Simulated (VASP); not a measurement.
Write the native input for VASP 6.6.1 that does the following.

```yaml
Task: single point
Functional: LDA
Potentials_or_basis: VASP PAW LDA potentials, release 64 (Sc_sv, Zn)
Cutoff: 500 eV
k_mesh: 12 × 12 × 12
Occupations: gaussian, width 0.1 eV
Spin: no spin polarisation
Dipole_correction: no
Further_INCAR_settings: ALGO = Normal; EDIFF = 1e-06; NBANDS = 18
```

The structure of ScZn lies in POSCAR:

```
ScZn
1.0
    3.2570365860      0.0000000000      0.0000000000
    0.0000000000      3.2570365860      0.0000000000
    0.0000000000      0.0000000000      3.2570365860
Sc Zn
1 1
Direct
    0.0000000000      0.0000000000      0.0000000000
    0.5000000000      0.5000000000      0.5000000000
```

One way to write it, as run:

INCAR

```
PREC     = Accurate       # precision mode
ENCUT    = 500            # plane-wave cutoff, eV
EDIFF    = 1E-6           # SCF threshold, eV
ISMEAR   = 0              # smearing method
SIGMA    = 0.1            # smearing width, eV
LREAL    = False          # projectors in reciprocal space
LASPH    = True           # aspherical terms in the spheres
NELM     = 120            # most SCF steps
ALGO     = Normal         # electronic algorithm
ISIF     = 2              # what is computed and relaxed
LWAVE    = False          # write WAVECAR
LCHARG   = False          # write CHGCAR
GGA      = CA             # functional
NBANDS   = 18             # bands
GGA_COMPAT= False
```

KPOINTS

```
Automatic mesh
0
Gamma
  12 12 12
```

Potentials or basis: VASP PAW LDA potentials, release 64 (Sc_sv, Zn).

Command:

```bash
$ cat potpaw_LDA.64/Sc_sv/POTCAR potpaw_LDA.64/Zn/POTCAR > POTCAR
$ mpirun -np 1 vasp_std > vasp.out
```

Results of the run:

The pressure is 0.3 GPa and the band gap on the k mesh is zero (an odd number of electrons rules out a gap without spin polarisation).

It took 42 s on 1 thread of Intel Xeon 8481C, with other jobs on the host, peak memory 0.16 GiB.
